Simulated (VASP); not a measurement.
# HfTaN3 (Cc) in VASP: single point with PBE

Aim: the single point of HfTaN3 with PBE.

All numbers are computed with VASP 6.6.1; they aren't measurements. Logs are shortened: lines on timing, memory, paths and dates and some standing lists are left out, and cuts for length are marked.

### Step 1. The cell of the first run

Symmetry: Cc, No. 9, monoclinic system. The conventional cell has a = 5.650 Å, b = 5.515 Å, c = 8.698 Å, α = 90.00°, β = 105.95°, γ = 90.00°. Hf (site symmetry 1) has 6 N at 2.11 to 2.47 Å within 2.8 Å. Ta (site symmetry 1) has 5 N at 1.92 to 2.25 Å within 2.5 Å. Within 3.7 Å of N (site symmetry 1) lie 2 Ta at 2.03 to 2.25 Å and 2 Hf at 2.17 to 2.18 Å and 11 N at 2.75 to 3.68 Å. N (site symmetry 1) has 2 Ta at 2.02 to 2.06 Å and 2 Hf at 2.21 to 2.47 Å and 5 N at 2.68 to 2.85 Å within 2.9 Å. N (site symmetry 1) has 1 Ta at 1.92 Å and 2 Hf at 2.11 to 2.14 Å within 2.5 Å.

### Step 2. Single point, PBE

The input, INCAR:

```
PREC = Accurate
ENCUT = 600
EDIFF = 1E-6
ISMEAR = 0
SIGMA = 0.01
LREAL = False
LASPH = True
NELM = 120
ALGO = Normal
ISIF = 2
LWAVE = False
LCHARG = False
GGA = PE
NBANDS = 47
GGA_COMPAT = False
```

The input, KPOINTS:

```
regular mesh
0
Gamma
  8 8 4
```

The input, POSCAR:

```
HfTaN3
1.0
    2.8248782550     -2.7575112317     -0.0005539612
    2.8248782550      2.7575112317     -0.0005539612
   -2.3881237065      0.0000000000      8.3640274471
Hf Ta N
2 2 6
Direct
    0.0160478231      0.7788895650      0.5534988887
    0.7788895650      0.0160478231      0.0534988887
    0.3898348868      0.6205903433      0.2598246082
    0.6205903433      0.3898348868      0.7598246082
    0.3215965135      0.1095568494      0.1605443481
    0.7457088379      0.9050894425      0.7913059194
    0.6175141858      0.4943945528      0.9849702355
    0.4943945528      0.6175141858      0.4849702355
    0.9050894425      0.7457088379      0.2913059194
    0.1095568494      0.3215965135      0.6605443481
```

Potentials or basis: VASP PAW PBE potentials, release 64 (Hf_pv, Ta_pv, N).

Launch:

```bash
> cat potpaw_PBE.64/Hf_pv/POTCAR potpaw_PBE.64/Ta_pv/POTCAR potpaw_PBE.64/N/POTCAR > POTCAR
> mpirun -np 1 vasp_std > vasp.out
```

OUTCAR:

```text
PREC = Accurate
   ENCUT = 600
   EDIFF = 1E-6
   ISMEAR = 0
   LREAL = False
   LASPH = True
   NELM = 120
   ISIF = 2
   GGA = PE

 ion  position               nearest neighbor table
   1  0.016  0.779  0.553-   8 2.11   8 2.14  10 2.17  10 2.18   9 2.21   6 2.47   3 3.15   3 3.16
                             4 3.21   4 3.24   4 3.27   4 3.41
   2  0.779  0.016  0.053-   7 2.11   7 2.14   5 2.17   5 2.18   6 2.21   9 2.47   4 3.15   4 3.16
                             3 3.21   3 3.24   3 3.27   3 3.41
   3  0.390  0.621  0.260-   8 1.92   9 2.02   5 2.03   9 2.06   5 2.25   7 2.67   1 3.15   1 3.16
                             2 3.21   2 3.24   2 3.27   2 3.41
   4  0.621  0.390  0.760-   7 1.92   6 2.02  10 2.03   6 2.06  10 2.25   8 2.67   2 3.15   2 3.16
                             1 3.21   1 3.24   1 3.27   1 3.41
   5  0.322  0.110  0.161-   3 2.03   2 2.17   2 2.18   3 2.25
   6  0.746  0.905  0.791-   4 2.02   4 2.06   2 2.21   1 2.47
   7  0.618  0.494  0.985-   4 1.92   2 2.11   2 2.14   3 2.67
   8  0.494  0.618  0.485-   3 1.92   1 2.11   1 2.14   4 2.67
   9  0.905  0.746  0.291-   3 2.02   3 2.06   1 2.21   2 2.47
  10  0.110  0.322  0.661-   4 2.03   1 2.17   1 2.18   4 2.25

  LATTYP: Found a base centered monoclinic cell.
 ALAT       =     5.6497566186
 B/A-ratio  =     0.9761522196
 C/A-ratio  =     1.5395850565
 COS(beta)  =    -0.2747397896

  Lattice vectors:

 A1 = (   2.8248782550,  -2.7575112317,  -0.0005539612)
 A2 = (   2.8248782550,   2.7575112317,  -0.0005539612)
 A3 = (  -2.3881237065,   0.0000000000,   8.3640274471)

Analysis of symmetry for initial positions (statically):
=====================================================================
 Subroutine PRICEL returns:
 Original cell was already a primitive cell.

 Routine SETGRP: Setting up the symmetry group for a
 base centered monoclinic supercell.

 Subroutine GETGRP returns: Found  2 space group operations
 (whereof  1 operations were pure point group operations)
 out of a pool of  4 trial point group operations.

The static configuration has the point symmetry C_1 .
 The point group associated with its full space group is C_1h.

Analysis of symmetry for dynamics (positions and initial velocities):
=====================================================================
 Subroutine PRICEL returns:
 Original cell was already a primitive cell.

 Routine SETGRP: Setting up the symmetry group for a
 base centered monoclinic supercell.

[... 129 lines left out ...]
   POTIM  = 0.5000    time-step for ionic-motion
   TEBEG  =    0.0;   TEEND  =   0.0 temperature during run
   PSTRESS=    0.0 pullay stress
   NELECT =      72.0000    total number of electrons
   NUPDOWN=      -1.0000    fix difference up-down
   EMIN   =  10.00;   EMAX   =-10.00  energy-range for DOS
   EFERMI =   0.00;   METHOD = LEGACY
   ISMEAR =     0;   SIGMA  =   0.01  broadening in eV -4-tet -1-fermi 0-gaus
   EFERMI_NEDOS =   21; number of points for ismear=-14 and -15
   IALGO  =     38    algorithm
   IMIX   =      4    mixing-type and parameters
     AMIX     =   0.40;   BMIX     =  1.00
     AMIX_MAG =   1.60;   BMIX_MAG =  1.00
  volume/ion in A,a.u.               =      13.03        87.93
  Fermi-wavevector in a.u.,A,eV,Ry     =   1.343403  2.538663 24.554860  1.804731
  Thomas-Fermi vector in A             =   2.471480
   LORBIT       =      0    0 simple, 1 ext, 2 COOP (PROOUT), +10 PAW based schemes
   GGA     = PE    functional components
   LHFCALC =     F    Hartree Fock is set to
   AEXX    =    0.0000 exact exchange contribution
   IVDW    =     0    specifies the selected vdW correction
   LEPSILON=     F    determine dielectric tensor
   LRPA    =     F    only Hartree local field effects (RPA)
 non-spin polarized calculation
 Gauss-broadening in eV      SIGMA  =   0.01
  energy-cutoff  :      600.00
  volume of cell :      130.30
 maximum number of plane-waves:      4379
   NGX = 15   NGY = 15   NGZ = 35

 number of electron      72.0000008 magnetization

 Free energy of the ion-electron system (eV)
  ---------------------------------------------------
  ext. energy  EPLUGINS =         0.00000000
  ---------------------------------------------------
  free energy    TOTEN  =      -106.12530770 eV

  energy without entropy =     -106.12530770  energy(sigma->0) =     -106.12530770

 E-fermi :   4.2769     XC(G=0): -11.2891

 val. band max:        4.2115094602   @ k =  -0.2500   0.2500   0.0000
 cond. band min:       5.5822446806   @ k =   0.0000   0.0000   0.0000
 fundamental gap:      1.3707352204
 Fermi energy:         4.2768940567

 k-point     1 :       0.0000    0.0000    0.0000
  band No.  band energies     occupation
      1     -30.4311      2.00000
      2     -30.4251      2.00000
      3     -30.2880      2.00000
      4     -30.2875      2.00000
      5     -30.2223      2.00000
      6     -30.2219      2.00000
[... 1189 lines left out ...]
     46       9.5322      0.00000
     47       9.7128      0.00000

 [... further k-points ...]

------------------------ aborting loop because EDIFF is reached ----------------------------------------

  FORCE on cell =-STRESS in cart. coord.  units (eV):
  Direction    XX          YY          ZZ          XY          YZ          ZX
  --------------------------------------------------------------------------------------
  -------------------------------------------------------------------------------------
  Total       -0.5043216     -0.5140499     -0.4365040      0.0000000      0.0000000      0.0159254
  in kB       -6.2012612     -6.3208830     -5.3673589      0.0000000      0.0000000      0.1958229
  external PRESSURE =      -5.9631677 kB  Pullay stress =       0.0000000 kB

 VOLUME and BASIS-vectors are now :
 -----------------------------------------------------------------------------
  energy-cutoff  :      600.00
  volume of cell :      130.30
      direct lattice vectors                 reciprocal lattice vectors
     2.824878255 -2.757511232 -0.000553961     0.177008689 -0.181322924  0.050540084
     2.824878255  2.757511232 -0.000553961     0.177008689  0.181322924  0.050540084
    -2.388123707  0.000000000  8.364027447     0.000023447  0.000000000  0.119566321

 POSITION                                       TOTAL-FORCE (eV/Angst)
 -----------------------------------------------------------------------------------
      0.92378      2.10354      4.62904        -0.036104     -0.019688     -0.010029
      2.11784     -2.10354      0.44703        -0.036104      0.019688     -0.010029
      2.23383      0.63631      2.17262         0.020498      0.016577     -0.077096
      1.03977     -0.63631      6.35463         0.020498     -0.016577     -0.077096
      0.83456     -0.58470      1.34256        -0.019772     -0.020660     -0.086742
      2.77357      0.43949      6.61759         0.015830     -0.018347      0.043641
      0.78878     -0.33950      8.23770         0.019549     -0.015542      0.130226
      1.98284      0.33950      4.05569         0.019549      0.015542      0.130226
      3.96763     -0.43949      2.43558         0.015830      0.018347      0.043641
     -0.35951      0.58470      5.52457        -0.019772      0.020660     -0.086742
 -----------------------------------------------------------------------------------
    total drift:                               -0.000336     -0.000000     -0.000422

  FREE ENERGIE OF THE ION-ELECTRON SYSTEM (eV)
  ---------------------------------------------------
  free  energy   TOTEN  =      -106.1253077017 eV

  energy  without entropy=     -106.1253077017  energy(sigma->0) =     -106.12530770
```

OSZICAR:

```text
N       E                     dE             d eps       ncg     rms          rms(c)
DAV:   1     0.577113882849E+03    0.57711E+03   -0.42541E+04  7332   0.170E+03
DAV:   2    -0.856472634847E+02   -0.66276E+03   -0.63993E+03  9006   0.453E+02
DAV:   3    -0.128294721557E+03   -0.42647E+02   -0.42313E+02  8580   0.107E+02
DAV:   4    -0.129220066320E+03   -0.92534E+00   -0.92166E+00  9424   0.162E+01
DAV:   5    -0.129236771442E+03   -0.16705E-01   -0.16694E-01  8959   0.199E+00    0.861E+01
DAV:   6    -0.106672763033E+03    0.22564E+02   -0.13839E+02  9362   0.477E+01    0.560E+01
DAV:   7    -0.106361940281E+03    0.31082E+00   -0.11753E+01  9064   0.154E+01    0.359E+01
DAV:   8    -0.106168923957E+03    0.19302E+00   -0.12953E+00  9064   0.673E+00    0.122E+01
DAV:   9    -0.106124806913E+03    0.44117E-01   -0.16972E-01  8860   0.232E+00    0.302E+00
DAV:  10    -0.106126031850E+03   -0.12249E-02   -0.24824E-02  9520   0.797E-01    0.407E-01
DAV:  11    -0.106125210278E+03    0.82157E-03   -0.57883E-03 10112   0.430E-01    0.133E-01
DAV:  12    -0.106125292371E+03   -0.82093E-04   -0.77761E-04  8576   0.131E-01    0.615E-02
DAV:  13    -0.106125300574E+03   -0.82038E-05   -0.13555E-04 10112   0.497E-02    0.277E-02
DAV:  14    -0.106125306100E+03   -0.55259E-05   -0.24220E-05  8952   0.261E-02    0.190E-02
DAV:  15    -0.106125307676E+03   -0.15757E-05   -0.27076E-06  7024   0.963E-03    0.113E-02
DAV:  16    -0.106125307702E+03   -0.25644E-07   -0.68142E-07  5312   0.391E-03
   1 F= -.10612531E+03 E0= -.10612531E+03  d E =-.119535E-22
```

stdout:

```text
POSCAR found type information on POSCAR HfTaN
 POSCAR found :  3 types and      10 ions
 scaLAPACK will be used
 LDA part: xc-table for (Slater+PW92), standard interpolation
 POSCAR, INCAR and KPOINTS ok, starting setup
 FFT: planning ... GRIDC
 FFT: planning ... GRID_SOFT
 FFT: planning ... GRID
 WAVECAR not read
 entering main loop
```

Run time: 5.6 min. Hardware: 1 thread of Intel Xeon 6975P-C (Granite Rapids), shared host; peak memory 0.6 GiB.

What came out:

| Item | Value |
| --- | --- |
| Free energy | -106.1253 eV |
| Pressure | -0.6 GPa |
| Largest force | 0.133 eV/Å |
| Band gap on the k mesh | 1.37 eV (least direct gap 1.54 eV) |

Forces on the atoms (eV/Å):
```
Hf  -0.036 -0.020 -0.010
Hf  -0.036  0.020 -0.010
Ta   0.020  0.017 -0.077
Ta   0.020 -0.017 -0.077
N   -0.020 -0.021 -0.087
N    0.016 -0.018  0.044
N    0.020 -0.016  0.130
N    0.020  0.016  0.130
N    0.016  0.018  0.044
N   -0.020  0.021 -0.087
```

Stress tensor (GPa, compression positive):
```
-0.62  0.00  0.02
 0.00 -0.63  0.00
 0.02  0.00 -0.54
```

Caveat: spin-orbit coupling is left out, which moves the levels of the heavy elements. A k mesh can miss the band edges.
